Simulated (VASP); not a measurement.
Runs of VASP 6.6.1 on Y. The structure is that of space group I4/mmm (No. 139), or close to it. The cells are those of the table. 

```tsv
cell	gap on the mesh (eV)	pressure (GPa)
a = 3.323, b = 3.323, c = 3.514 Å, angles 58.1, 58.1, 63.9°, 1 atom	none	(c)
a = 3.449, b = 3.449, c = 3.514 Å, angles 59.4, 59.4, 61.3°, 1 atom	none	(b)
a = 3.648, b = 3.648, c = 3.514 Å, angles 61.2, 61.2, 57.6°, 1 atom	none	-2.6
a = 3.717, b = 3.717, c = 3.514 Å, angles 61.8, 61.8, 56.4°, 1 atom	none	-3.7
a = 3.787, b = 3.787, c = 3.514 Å, angles 62.4, 62.4, 55.3°, 1 atom	none	-4.6
a = 3.385, b = 3.385, c = 3.514 Å, angles 58.7, 58.7, 62.5°, 1 atom	none	3.7
a = 3.261, b = 3.261, c = 3.514 Å, angles 57.4, 57.4, 65.2°, 1 atom	none	(a)
a = 3.752, b = 3.752, c = 3.514 Å, angles 62.1, 62.1, 55.9°, 1 atom	none	-4.2
```

Alike in all rows: task single point; level PBEsol; potentials or basis VASP PAW PBE potentials, release 64 (Y_sv); no spin polarisation; k mesh 16 × 16 × 16; cutoff (eV) 520; smearing gaussian 0.15 eV.

Task: Estimate the missing entries.

Result: (a) 9.0; (b) 1.8; (c) 6.1.

Caveats: the PAW data sets were made with another functional, which shifts forces and pressure a little; the cell stands under pressure (at least some runs); the cell stands under tension (at least some runs).

A k mesh can miss the band edges, and the runs leave out spin-orbit coupling on Y.

A gap of «none» marks levels without a gap at the run's occupations.

Cost: 8 timed runs behind this (PBEsol single point) needed 68 s to 2.8 min of wall time each (median 2 min), on one MPI rank of Intel Xeon 8481C. Launch command: `mpirun -np 1 vasp_std > vasp.out`. The hosts were shared with other jobs.
